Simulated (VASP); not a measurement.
Se: single point with LDA

Se:

```
CELL_PARAMETERS angstrom
2.89488 0.00000 0.00000
0.00000 2.89488 0.00000
0.00000 0.00000 2.81056
ATOMIC_POSITIONS crystal
Se 0.00000 0.00000 0.00000
```

This cell differs from its parent crystal: strain +0.030 along x and y, +0.000 along z.

```
Program             : VASP 6.6.1
Task                : single point
Functional          : LDA
Potentials or basis : VASP PAW LDA potentials, release 64 (Se)
Cutoff              : 520 eV
k mesh              : 16 × 16 × 16
Occupations         : gaussian, width 0.15 eV
Spin                : no spin polarisation
```

```json
{"Pressure": "-6.9 GPa", "Band gap on the k mesh": "zero (bands 3 and 4 overlap by 5.62 eV)"}
```

Stress tensor (GPa, compression positive):
```
-7.21  0.00  0.00
 0.00 -7.21  0.00
 0.00  0.00 -6.17
```

Levels at points of the mesh, in eV from the Fermi level:
```
           k point  band 1  band 2  band 3  band 4  band 5  band 6  band 7
(0.00, 0.00, 0.00)  -15.63    1.13    1.13    1.86    7.26    7.77    8.31
(0.50, 0.00, 0.00)  -13.82   -6.49    2.38    3.07    9.92   11.32   12.29
(0.50, 0.50, 0.00)  -12.06   -4.71   -4.71    3.11    4.16   13.34   16.15
(0.00, 0.00, 0.50)  -13.48   -6.64    2.61    2.61   10.12   11.15   11.99
(0.50, 0.00, 0.50)  -11.70   -4.91   -4.44    3.16    3.72   13.12   15.20
(0.50, 0.50, 0.50)   -9.92   -3.41   -2.91   -2.91    5.92    5.92    6.23
```

Wall time 14 s on 1 thread of Intel Xeon 8481C (shared host), peak memory 0.19 GiB.

Caveat: the cell differs from its parent crystal (strain +0.030 along x and y, +0.000 along z); the cell stands under tension.
